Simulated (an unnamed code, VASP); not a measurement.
## Two plane-wave programs on B3Pd

```xyz
8
Lattice="1.5711 -3.8948 0.0000 1.5711 3.8948 0.0000 0.0000 0.0000 7.2241" Properties=species:S:1:pos:R:3 pbc="T T T"
B     1.5711   -2.1998    6.2597
B     1.5711    2.1998    6.2597
B     1.5711   -2.1998    0.9643
B     1.5711    2.1998    0.9643
B     0.7882    0.0000    3.6120
B     2.3540    0.0000    3.6120
Pd    1.5711    0.0000    1.4748
Pd    1.5711    0.0000    5.7493
```

Alike in both runs: functional PBE; k mesh 4 × 4 × 3; occupations gaussian, width 0.2 eV; no spin polarisation.

The unnamed code relaxed the structure, and its values are those at the end. VASP's run is a single point on that final structure, the one shown.

|  | VASP | unnamed code |
| --- | --- | --- |
| version | VASP 6.6.1 | unnamed code |
| potentials or method | VASP PAW PBE potentials, release 64 (B, Pd) | scalar-relativistic, plane waves, PAW |
| plane-wave cutoff (eV) | 500 | 420 |
| valence electrons in the cell | 38 | 54 |

VASP gave:

```
gap on the k mesh at the Fermi level (eV) : none
pressure (GPa)                            : 0.4
rms of the force components (eV/Å)        : 0.011
```

Problem. What did the unnamed code give for the same quantities?

Solution. gap on the k mesh at the Fermi level (eV): none; pressure (GPa): 0.4; rms of the force components (eV/Å): 0.010.

A gap of «none» marks a metal or a gap that the smearing closes. The functional is the same, so the differences come from potentials, cutoffs and numerics. VASP's potentials hold 38 valence electrons a cell and the unnamed code's 54, so a difference there can come from the potentials and not from the codes.

The k mesh is coarse, so the values compare programs but aren't converged.

How long it took:

- unnamed code: 51 s of wall time on 1 thread of an Arm Neoverse V2, started by `dft run input.yaml --threads 1 --pin off --max-ram 2560MiB --backend cpu --events-out ev --progress --plain --runs-dir out`.

Each time is that of a single run on a host shared with other jobs, which can slow it. The unnamed code's time covers its whole relaxation, of 14 steps. The unnamed code was a development build. These times show the scale of the cost.
